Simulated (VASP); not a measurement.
TlBr:

```
Tl Br
1.0
     3.99491    0.00000    0.00000
     0.00000    3.99491    0.00000
     0.00000    0.00000    3.99491
Tl Br
1 1
Direct
  0.00000 0.00000 0.00000
  0.50000 0.50000 0.50000
```

Base run:

| Item | Value |
| --- | --- |
| Program | VASP 6.6.1 |
| Functional | r2SCAN |
| Potentials or basis | VASP PAW PBE potentials, release 64 (Tl_d, Br) |
| Cutoff | 550 eV |
| k mesh | 4 × 4 × 4 |
| Occupations | gaussian, width 0.01 eV |
| Spin | no spin polarisation |

Its results: band gap on the k mesh 2.33 eV; pressure 0.1 GPa.

Problem. After a change of settings the same cell gave: band gap on the k mesh 2.21 eV; pressure 3.0 GPa. Which change was it?
A. functional from r2SCAN to HSE06; cutoff from 550 eV to 400 eV; k mesh from 4 × 4 × 4 to 2 × 2 × 2
B. occupations from gaussian, width 0.01 eV to methfessel-paxton, width 0.5 eV
C. functional from r2SCAN to PBE-based global hybrid with 50 % exact exchange; cutoff from 550 eV to 400 eV
D. k mesh from 4 × 4 × 4 to 2 × 2 × 2

Solution. D.

Caveats: some runs use coarse meshes; the PAW data sets were made with another functional, which shifts forces and pressure a little; spin-orbit coupling is left out, which moves the levels of the heavy elements.

Timing: 10 timed runs behind this (inputs of 2 atoms) needed 41 s to 11 min of wall time each (median 56 s), on one MPI rank of Intel Xeon Platinum 8259CL (Skylake/Cascade Lake). Among them: r2SCAN single point (7 runs), 41 to 57 s each; HSE06 single point, 62 s. The times give a sense of scale, and aren't a controlled comparison. The hosts were shared, so the times are rough.
